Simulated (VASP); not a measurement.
# V (Im-3m) in VASP: further runs

The runs below take V through relaxation of cell and atoms, single point, with LDA.

All numbers are computed with VASP 6.6.1; they aren't measurements. Logs are shortened: lines on timing, memory, paths and dates and some standing lists are left out, and cuts for length are marked.

## (1) The cell of the first run

The structure is cubic, space group Im-3m (No. 229). The conventional cell has a = 2.982 Å, b = 2.982 Å, c = 2.982 Å, α = 90.00°, β = 90.00°, γ = 90.00°. Within 3.4 Å of V (site symmetry m-3m) lie 14 V at 2.58 to 2.98 Å.

## (2) Relaxation of cell and atoms, LDA

INCAR reads:

```
SYSTEM = V
PREC     = Accurate       ! precision mode
ENCUT    = 500            ! plane-wave cutoff, eV
EDIFF    = 1E-7           ! SCF threshold, eV
ISMEAR   = 0              ! smearing method
SIGMA    = 0.1            ! smearing width, eV
LREAL    = .False.        ! projectors in reciprocal space
LASPH    = .True.         ! aspherical terms in the spheres
NELM     = 120            ! most SCF steps
ALGO     = Normal         ! electronic algorithm
ISIF     = 3              ! what is computed and relaxed
LWAVE    = .False.        ! write WAVECAR
LCHARG   = .False.        ! write CHGCAR
GGA      = CA             ! functional
IBRION   = 2              ! ionic algorithm
NSW      = 100            ! ionic steps
EDIFFG   = -0.05          ! ionic threshold
GGA_COMPAT= .False.      
NELMIN   = 4
```

KPOINTS reads:

```
Automatic mesh
0
Gamma
  10 10 10
  0 0 0
```

POSCAR reads:

```
V
1.0
   -1.4911995900      1.4911995900      1.4911995900
    1.4911995900     -1.4911995900      1.4911995900
    1.4911995900      1.4911995900     -1.4911995900
V
1
Direct
    0.0000000000      0.0000000000      0.0000000000
```

Potentials or basis: VASP PAW LDA potentials, release 64 (V_sv).

On the command line:

```bash
> cat potpaw_LDA.64/V_sv/POTCAR > POTCAR
> mpirun -np 1 vasp_std > vasp.out
```

OUTCAR:

```text
SYSTEM = V
   PREC = Accurate
   ENCUT = 500
   EDIFF = 1E-7
   ISMEAR = 0
   LREAL = .False.
   LASPH = .True.
   NELM = 120
   ISIF = 3
   GGA = CA
   IBRION = 2
   NSW = 100
   EDIFFG = -0.05
   NELMIN = 4

 ion  position               nearest neighbor table
   1  0.000  0.000  0.000-

  LATTYP: Found a body centered cubic cell.
 ALAT       =     2.9823991800

  Lattice vectors:

 A1 = (  -1.4911995900,   1.4911995900,   1.4911995900)
 A2 = (   1.4911995900,  -1.4911995900,   1.4911995900)
 A3 = (   1.4911995900,   1.4911995900,  -1.4911995900)

Analysis of symmetry for initial positions (statically):
=====================================================================
 Subroutine PRICEL returns:
 Original cell was already a primitive cell.

 Routine SETGRP: Setting up the symmetry group for a
 body centered cubic supercell.

 Subroutine GETGRP returns: Found 48 space group operations
 (whereof 48 operations were pure point group operations)
 out of a pool of 48 trial point group operations.

The static configuration has the point symmetry O_h .

Analysis of symmetry for dynamics (positions and initial velocities):
=====================================================================
 Subroutine PRICEL returns:
 Original cell was already a primitive cell.

 Routine SETGRP: Setting up the symmetry group for a
 body centered cubic supercell.

 Subroutine GETGRP returns: Found 48 space group operations
 (whereof 48 operations were pure point group operations)
 out of a pool of 48 trial point group operations.

The dynamic configuration has the point symmetry O_h .

 Subroutine INISYM returns: Found 48 space group operations
 (whereof 48 operations are pure point group operations),
 and found     1 'primitive' translations

----------------------------------------------------------------------------------------

                                     Primitive cell

  volume of cell :      13.2638

  direct lattice vectors                    reciprocal lattice vectors
    -1.491199590  1.491199590  1.491199590     0.000000000  0.335300521  0.335300521
     1.491199590 -1.491199590  1.491199590     0.335300521  0.000000000  0.335300521
     1.491199590  1.491199590 -1.491199590     0.335300521  0.335300521  0.000000000

  length of vectors
     2.582833454  2.582833454  2.582833454     0.474186545  0.474186545  0.474186545

  position of ions in fractional coordinates (direct lattice)
     0.000000000  0.000000000  0.000000000

  ion indices of the primitive-cell ions
   primitive index   ion index
                 1           1

----------------------------------------------------------------------------------------

 KPOINTS: Automatic mesh

Automatic generation of k-mesh.
 Grid dimensions read from file:
 generate k-points for:   10   10   10

 Generating k-lattice:

  Cartesian coordinates                     Fractional coordinates (reciprocal lattice)
     0.000000000  0.033530052  0.033530052     0.100000000  0.000000000  0.000000000
     0.033530052  0.000000000  0.033530052     0.000000000  0.100000000  0.000000000
     0.033530052  0.033530052  0.000000000     0.000000000  0.000000000  0.100000000

  Length of vectors
     0.047418654  0.047418654  0.047418654

  Shift w.r.t. Gamma in fractional coordinates (k-lattice)
     0.000000000  0.000000000  0.000000000

 Subroutine IBZKPT returns following result:
 ===========================================

 Found     47 irreducible k-points:

 Following reciprocal coordinates:
            Coordinates               Weight
  0.000000  0.000000  0.000000      1.000000
  0.100000  0.000000  0.000000     12.000000
  0.200000  0.000000  0.000000     12.000000
  0.300000  0.000000  0.000000     12.000000
  0.400000  0.000000  0.000000     12.000000
  0.500000  0.000000  0.000000      6.000000
[... 16 lines left out ...]
  0.300000  0.300000  0.100000      8.000000
 -0.300000  0.300000  0.100000     24.000000
 [... further k-points ...]
   k-points           NKPTS =     47   k-points in BZ     NKDIM =     47   number of bands    NBANDS=     10
   number of dos      NEDOS =    301   number of ions     NIONS =      1
   total plane-waves  NPLWV =   8000
   dimension x,y,z NGX =    20 NGY =   20 NGZ =   20
   dimension x,y,z NGXF=    40 NGYF=   40 NGZF=   40
   ions per type =               1
   NGX,Y,Z   is equivalent  to a cutoff of  12.87, 12.87, 12.87 a.u.
   NGXF,Y,Z  is equivalent  to a cutoff of  25.75, 25.75, 25.75 a.u.
 SYSTEM =  V
   PREC   = accura    normal or accurate (medium, high low for compatibility)
   ISTART =      0    job   : 0-new  1-cont  2-samecut
   ICHARG =      2    charge: 1-file 2-atom 10-const
   ISPIN  =      1    spin polarized calculation?
   LNONCOLLINEAR =      F non collinear calculations
   LSORBIT =      F    spin-orbit coupling
   LASPH  =      T    aspherical Exc in radial PAW
   ENCUT  =  500.0 eV  36.75 Ry    6.06 a.u.   4.71  4.71  4.71*2*pi/ulx,y,z
   NELM   =    120;   NELMIN=  4; NELMDL= -5     # of ELM steps
   EDIFF  = 0.1E-06   stopping-criterion for ELM
   LREAL  =      F    real-space projection
   EDIFFG = -.5E-01   stopping-criterion for IOM
   NSW    =    100    number of steps for IOM
   IBRION =      2    ionic relax: 0-MD 1-quasi-New 2-CG
   NFREE  =      1    steps in history (QN), initial steepest desc. (CG)
   ISIF   =      3    stress and relaxation
   ISYM   =      2    0-nonsym 1-usesym 2-fastsym
   POTIM  = 0.5000    time-step for ionic-motion
   TEBEG  =    0.0;   TEEND  =   0.0 temperature during run
   PSTRESS=    0.0 pullay stress
   NELECT =      13.0000    total number of electrons
   NUPDOWN=      -1.0000    fix difference up-down
   EMIN   =  10.00;   EMAX   =-10.00  energy-range for DOS
   EFERMI =   0.00;   METHOD = LEGACY
   ISMEAR =     0;   SIGMA  =   0.10  broadening in eV -4-tet -1-fermi 0-gaus
   EFERMI_NEDOS =   21; number of points for ismear=-14 and -15
   IALGO  =     38    algorithm
   IMIX   =      4    mixing-type and parameters
     AMIX     =   0.40;   BMIX     =  1.00
     AMIX_MAG =   1.60;   BMIX_MAG =  1.00
  volume/ion in A,a.u.               =      13.26        89.51
  Fermi-wavevector in a.u.,A,eV,Ry     =   1.626173  3.073022 35.979788  2.644440
  Thomas-Fermi vector in A             =   2.719176
   LORBIT       =      0    0 simple, 1 ext, 2 COOP (PROOUT), +10 PAW based schemes
   GGA     = CA    functional components
   LHFCALC =     F    Hartree Fock is set to
   AEXX    =    0.0000 exact exchange contribution
   IVDW    =     0    specifies the selected vdW correction
   LEPSILON=     F    determine dielectric tensor
   LRPA    =     F    only Hartree local field effects (RPA)
 conjugate gradient relaxation of ions
 non-spin polarized calculation
 Gauss-broadening in eV      SIGMA  =   0.10
  energy-cutoff  :      500.00
  volume of cell :       13.26
 maximum number of plane-waves:       370
   NGX =  9   NGY =  9   NGZ =  9

--------------------------------------- Ionic step        1  -------------------------------------------

 number of electron      12.9999992 magnetization

 Free energy of the ion-electron system (eV)
  ---------------------------------------------------
  ext. energy  EPLUGINS =         0.00000000
  ---------------------------------------------------
  free energy    TOTEN  =        -9.92416115 eV

  energy without entropy =       -9.91293588  energy(sigma->0) =       -9.91854851

 E-fermi :   9.6708     XC(G=0): -13.3161

 val. band max:        9.6576323330   @ k =   0.3000   0.0000   0.0000
 cond. band min:       9.6987718037   @ k =  -0.2000   0.3000   0.1000
 fundamental gap:      0.0411394707
 Fermi energy:         9.6708477860

 k-point     1 :       0.0000    0.0000    0.0000
  band No.  band energies     occupation
      1     -53.3077      2.00000
      2     -26.9836      2.00000
      3     -26.9836      2.00000
      4     -26.9836      2.00000
      5       3.1295      2.00000
      6      10.0373      0.00000
      7      10.0373      0.00000
      8      10.0373      0.00000
      9      12.0688      0.00000
     10      12.0688      0.00000

 k-point     2 :       0.1000    0.0000    0.0000
  band No.  band energies     occupation
      1     -53.2870      2.00000
      2     -27.0806      2.00000
      3     -27.0131      2.00000
      4     -26.9844      2.00000
      5       3.5347      2.00000
      6       9.8669      0.00557
      7       9.9924      0.00001
      8      10.3303      0.00000
      9      11.8899      0.00000
     10      12.0812      0.00000

 k-point     3 :       0.2000    0.0000    0.0000
  band No.  band energies     occupation
      1     -53.2322      2.00000
      2     -27.3297      2.00000
      3     -27.0897      2.00000
      4     -26.9864      2.00000
      5       4.6234      2.00000
      6       9.4446      1.99862
      7       9.7552      0.23278
      8      11.1484      0.00000
      9      11.7069      0.00000
     10      12.1344      0.00000
[... 321 lines left out ...]
 VOLUME and BASIS-vectors are now :
 -----------------------------------------------------------------------------
  energy-cutoff  :      500.00
  volume of cell :       11.83
      direct lattice vectors                 reciprocal lattice vectors
    -1.435548468  1.435548468  1.435548468     0.000000000  0.348298933  0.348298933
     1.435548468 -1.435548468  1.435548468     0.348298933  0.000000000  0.348298933
     1.435548468  1.435548468 -1.435548468     0.348298933  0.348298933  0.000000000

 POSITION                                       TOTAL-FORCE (eV/Angst)
 -----------------------------------------------------------------------------------
      1.43555      1.43555      1.43555        -0.000000     -0.000000     -0.000000
 -----------------------------------------------------------------------------------
    total drift:                                0.000000     -0.000000      0.000000

  FREE ENERGIE OF THE ION-ELECTRON SYSTEM (eV)
  ---------------------------------------------------
  free  energy   TOTEN  =        -9.9079691944 eV

  energy  without entropy=       -9.8953113543  energy(sigma->0) =       -9.90164027

--------------------------------------- Ionic step        3  -------------------------------------------

 number of electron      13.0000010 magnetization

 Free energy of the ion-electron system (eV)
  ---------------------------------------------------
  ext. energy  EPLUGINS =         0.00000000
  ---------------------------------------------------
  free energy    TOTEN  =        -9.94321061 eV

  energy without entropy =       -9.93047721  energy(sigma->0) =       -9.93684391

 E-fermi :  10.3112     XC(G=0): -13.5827

 val. band max:       10.3102984081   @ k =   0.3000   0.0000   0.0000
 cond. band min:      10.3175593230   @ k =  -0.2000   0.3000   0.1000
 fundamental gap:      0.0072609149
 Fermi energy:        10.3111690393

 k-point     1 :       0.0000    0.0000    0.0000
  band No.  band energies     occupation
      1     -52.6270      2.00000
      2     -26.2114      2.00000
      3     -26.2114      2.00000
      4     -26.2114      2.00000
      5       3.6609      2.00000
      6      10.6748      0.00000
      7      10.6748      0.00000
      8      10.6748      0.00000
      9      12.8343      0.00000
     10      12.8343      0.00000

 k-point     2 :       0.1000    0.0000    0.0000
  band No.  band energies     occupation
      1     -52.6020      2.00000
      2     -26.3244      2.00000
      3     -26.2454      2.00000
      4     -26.2124      2.00000
      5       4.0842      2.00000
      6      10.4913      0.01086
      7      10.6260      0.00001
      8      10.9876      0.00000
      9      12.6399      0.00000
     10      12.8474      0.00000

 k-point     3 :       0.2000    0.0000    0.0000
  band No.  band energies     occupation
      1     -52.5361      2.00000
      2     -26.6145      2.00000
      3     -26.3335      2.00000
      4     -26.2150      2.00000
      5       5.2100      2.00000
      6      10.0382      1.99989
      7      10.3744      0.37118
      8      11.8615      0.00000
      9      12.4459      0.00000
     10      12.9049      0.00000
[... 286 lines left out ...]
 VOLUME and BASIS-vectors are now :
 -----------------------------------------------------------------------------
  energy-cutoff  :      500.00
  volume of cell :       12.64
      direct lattice vectors                 reciprocal lattice vectors
    -1.467515610  1.467515610  1.467515610     0.000000000  0.340711878  0.340711878
     1.467515610 -1.467515610  1.467515610     0.340711878  0.000000000  0.340711878
     1.467515610  1.467515610 -1.467515610     0.340711878  0.340711878  0.000000000

 POSITION                                       TOTAL-FORCE (eV/Angst)
 -----------------------------------------------------------------------------------
      0.00000      0.00000      0.00000         0.000000     -0.000000     -0.000000
 -----------------------------------------------------------------------------------
    total drift:                                0.000000     -0.000000      0.000000

  FREE ENERGIE OF THE ION-ELECTRON SYSTEM (eV)
  ---------------------------------------------------
  free  energy   TOTEN  =        -9.9432106127 eV

  energy  without entropy=       -9.9304772105  energy(sigma->0) =       -9.93684391

 reached required accuracy - stopping structural energy minimisation
```

It took 11 s on 1 thread of Intel Xeon (Emerald Rapids), shared host; peak memory 0.12 GiB.

What came out:

| Quantity | Value |
| --- | --- |
| Free energy | -9.9432 eV |
| Relaxed volume | 12.64 Å³/atom |
| Relaxed cell | a = 2.542 Å, b = 2.542 Å, c = 2.542 Å, α = 109.47°, β = 109.47°, γ = 109.47° |
| Space group after relaxing (to 0.1 Å) | Im-3m (No. 229) |
| Energy gained by relaxing | 19.0 meV/atom |
| Ionic steps | 3 |
| Pressure after relaxing | -0.2 GPa |
| Band gap on the k mesh | zero (an odd number of electrons rules out a gap without spin polarisation) |

The path:
| step | energy change (eV) | largest force (eV/Å) | pressure (GPa) | volume (Å³) |
| --- | --- | --- | --- | --- |
| 1 | 0.0000 | 0.0000 | -9.34 | 13.26 |
| 2 | 0.0162 | 0.0000 | 14.74 | 11.83 |
| 3 | -0.0190 | 0.0000 | -0.21 | 12.64 |

Final structure:
```
V
1.0
    -1.46752    1.46752    1.46752
     1.46752   -1.46752    1.46752
     1.46752    1.46752   -1.46752
V
1
Direct
  0.00000 0.00000 0.00000
```

Levels at points of the mesh, in eV from the Fermi level:
| k point | band 4 | band 5 | band 6 | band 7 | band 8 | band 9 |
| --- | --- | --- | --- | --- | --- | --- |
| (0.00, 0.00, 0.00) | -36.52 | -6.65 | 0.36 | 0.36 | 0.36 | 2.52 |
| (0.50, 0.00, 0.00) | -36.53 | -3.42 | -1.31 | 1.97 | 2.55 | 2.92 |
| (0.50, 0.50, 0.50) | -37.28 | -3.34 | -3.34 | 4.00 | 4.00 | 4.00 |

(Part 1 of 2 ends here.)

The gap in the log of VASP goes by the Fermi energy; the results here count the filled bands.